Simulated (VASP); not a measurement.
Write the native input for VASP 6.6.1 that does the following.

| Quantity | Value |
| --- | --- |
| Task | single point |
| Functional | r2SCAN |
| Potentials or basis | VASP PAW PBE potentials, release 64 (Ce, H) |
| Cutoff | 800 eV |
| k mesh | 6 × 6 × 6 |
| Occupations | gaussian, width 0.0352 eV |
| Spin | no spin polarisation |
| Dipole correction | no |
| Further INCAR settings | ALGO = Normal; EDIFF = 1e-06; NBANDS = 14 |

The system is CeH2.

```
CELL_PARAMETERS angstrom
0.00000 2.67976 2.67976
2.67976 0.00000 2.67976
2.67976 2.67976 0.00000
ATOMIC_POSITIONS crystal
Ce 0.00000 0.00000 0.00000
H 0.25000 0.25000 0.25000
H 0.75000 0.75000 0.75000
```

One way to write it, as run:

POSCAR

```
CeH2
1.0
    0.0000000000      2.6797600000      2.6797600000
    2.6797600000      0.0000000000      2.6797600000
    2.6797600000      2.6797600000      0.0000000000
Ce H
1 2
Direct
    0.0000000000      0.0000000000      0.0000000000
    0.2500000000      0.2500000000      0.2500000000
    0.7500000000      0.7500000000      0.7500000000
```

INCAR.step1

```
ALGO = Normal ; EDIFF = 1E-5
ENCUT = 800 ; GGA = PE
GGA_COMPAT = False ; ISMEAR = 0
LASPH = True ; LCHARG = False
LMAXMIX = 6 ; LREAL = False
LWAVE = True ; NBANDS = 14
NELM = 200 ; PREC = Accurate
SIGMA = 0.0352
```

INCAR.step2

```
ALGO = Normal ; EDIFF = 1E-6
ENCUT = 800 ; GGA_COMPAT = False
ISIF = 2 ; ISMEAR = 0
ISTART = 1 ; LASPH = True
LCHARG = True ; LELF = True
LMAXMIX = 6 ; LMIXTAU = True
LREAL = False ; LVHAR = True
LWAVE = False ; METAGGA = R2SCAN
NBANDS = 14 ; NELM = 200
PREC = Accurate ; SIGMA = 0.0352
```

KPOINTS

```
k-points
0
Gamma
  6 6 6
```

Potentials or basis: VASP PAW PBE potentials, release 64 (Ce, H).

The run is started by

```bash
$ cat potpaw_PBE.64/Ce/POTCAR potpaw_PBE.64/H/POTCAR > POTCAR
$ cp INCAR.step1 INCAR
$ mpirun -np 1 vasp_std > vasp.out
$ cp INCAR.step2 INCAR
$ mpirun -np 1 vasp_std > vasp.out
```

It gave:

```json
{"Pressure": "2.7 GPa", "Band gap on the k mesh": "zero (filled and empty bands touch)"}
```

Caveat: the PAW data sets were made with another functional, which shifts forces and pressure a little; spin-orbit coupling is left out, which moves the levels of the heavy elements; semilocal functionals describe open f shells poorly, which spoils levels, moments and volumes.

It took 99 s on 1 thread of Intel Xeon 8481C, with other jobs on the host, peak memory 0.24 GiB.
